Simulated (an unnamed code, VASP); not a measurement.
**Two plane-wave programs on Cs**

```
CELL_PARAMETERS angstrom
3.13016 -9.92951 0.00000
3.13016 9.92951 0.00000
0.00000 0.00000 8.28405
ATOMIC_POSITIONS crystal
Cs 0.09800 0.90200 0.91000
Cs 0.59800 0.40200 0.59000
Cs 0.90200 0.09800 0.09000
Cs 0.40200 0.59800 0.41000
```

Alike in both runs: task single point; functional r2SCAN; k mesh 4 × 4 × 2; occupations gaussian, width 0.1 eV; no spin polarisation.

|  | VASP | unnamed code |
| --- | --- | --- |
| version | VASP 6.6.1 | unnamed code |
| potentials or method | VASP PAW PBE potentials, release 64 (Cs_sv) | scalar-relativistic, plane waves, PAW |
| plane-wave cutoff (eV) | 520 | 500 |
| valence electrons in the cell | 36 | 36 |

The unnamed code gave:

```
gap on the k mesh at the Fermi level (eV)                     : none
pressure (GPa)                                                : 0.3
traceless stress, the component that is largest in VASP (GPa) : 0.20
rms of the force components (eV/Å)                            : 0.288
```

Q: What did VASP give for the same quantities?

A: gap on the k mesh at the Fermi level (eV): none; pressure (GPa): 0.3; traceless stress, the component that is largest in VASP (GPa): 0.20; rms of the force components (eV/Å): 0.289.

VASP's potentials were made for PBE, not for r2SCAN. Atom by atom the forces differ by 0.001 eV/Å (rms over components). A gap of «none» marks a metal or a gap that the smearing closes. The functional is the same, so the differences come from potentials, cutoffs and numerics.

The k mesh is coarse, so the values compare programs but aren't converged. Neither program's run includes spin-orbit coupling.
